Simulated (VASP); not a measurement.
A run of VASP 6.6.1 is set up as follows.

INCAR

```
ALGO = Fast
EDIFF = 1E-6
EDIFFG = -0.005
ENCUT = 600
GGA = PS
IBRION = 2
ISIF = 3
ISMEAR = 0
LASPH = T
LCHARG = F
LREAL = F
LWAVE = F
NELM = 60
NSW = 100
PREC = Accurate
SIGMA = 0.1
```

Contents of KPOINTS:

```
k-points
0
Gamma
  14 14 14
```

Contents of POSCAR:

```
Sn
1.0
   -2.9401404553      2.9401404553      1.5993019889
    2.9401404553     -2.9401404553      1.5993019889
    2.9401404553      2.9401404553     -1.5993019889
Sn
2
Direct
    0.7500000000      0.2500000000      0.5000000000
    0.0000000000      0.0000000000      0.0000000000
```

Potentials or basis: VASP PAW PBE potentials, release 64 (Sn_d).

Command:

```console
$ cat potpaw_PBE.64/Sn_d/POTCAR > POTCAR
$ mpirun -np 1 vasp_std > vasp.out
```

(1) Predict the relaxed volume.

(2) Estimate the relaxed cell.

(3) Estimate the space group after relaxing (to 0.1 Å).

## Answers

(1) 26.87 Å³/atom.

(2) a = 4.409 Å, b = 4.409 Å, c = 4.409 Å, α = 97.45°, β = 97.45°, γ = 137.77°.

(3) I4_1/amd (No. 141).

Caveat: the PAW data sets were made with another functional, which shifts forces and pressure a little.

The PBEsol cell relaxation behind this (2 atoms in its input) took 22 min on one MPI rank of Intel Xeon Platinum 8259CL (Skylake/Cascade Lake). The host was shared with other jobs.
